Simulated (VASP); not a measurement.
A run of VASP 6.6.1:

File INCAR:

```
SYSTEM = RbNa3Te2
PREC     = Accurate       ! precision mode
ENCUT    = 520            ! plane-wave cutoff, eV
EDIFF    = 1E-6           ! SCF threshold, eV
ISMEAR   = 0              ! smearing method
SIGMA    = 0.02           ! smearing width, eV
LREAL    = .False.        ! projectors in reciprocal space
LASPH    = .True.         ! aspherical terms in the spheres
NELM     = 60             ! most SCF steps
ALGO     = Normal         ! electronic algorithm
ISIF     = 2              ! what is computed and relaxed
LWAVE    = .False.        ! write WAVECAR
LCHARG   = .True.         ! write CHGCAR
GGA      = PE             ! functional
LELF     = .True.         ! ELF
LVHAR    = .True.       
NBANDS   = 30             ! bands
```

KPOINTS

```
regular mesh
0
Gamma
  6 6 4
  0 0 0
```

The input POSCAR:

```
RbNa3Te2
1.0
    5.2174435662      0.0000000000      0.0000000000
   -2.6087217831      4.5184386711      0.0000000000
    0.0000000000      0.0000000000      8.4902380568
Rb Na Te
1 3 2
Direct
    0.0000000000      0.0000000000      0.0000000000
    0.3333333333      0.6666666667      0.3389252263
    0.6666666667      0.3333333333      0.6610747737
    0.0000000000      0.0000000000      0.5000000000
    0.3333333333      0.6666666667      0.7184596048
    0.6666666667      0.3333333333      0.2815403952
```

Potentials or basis: VASP PAW PBE potentials, release 64 (Rb_sv, Na_pv, Te).

Command:

```sh
$ cat potpaw_PBE.64/Rb_sv/POTCAR potpaw_PBE.64/Na_pv/POTCAR potpaw_PBE.64/Te/POTCAR > POTCAR
$ mpirun -np 1 vasp_std > vasp.out
```

Hardware: 1 thread of Intel Xeon 8259CL, on a shared host.

Task: How long does it take, and how much memory?

Result: Run time: 3.7 min on 1 thread of Intel Xeon 8259CL, with other jobs on the host, peak memory 0.38 GiB. Counts: scf iterations 14, k points 24.
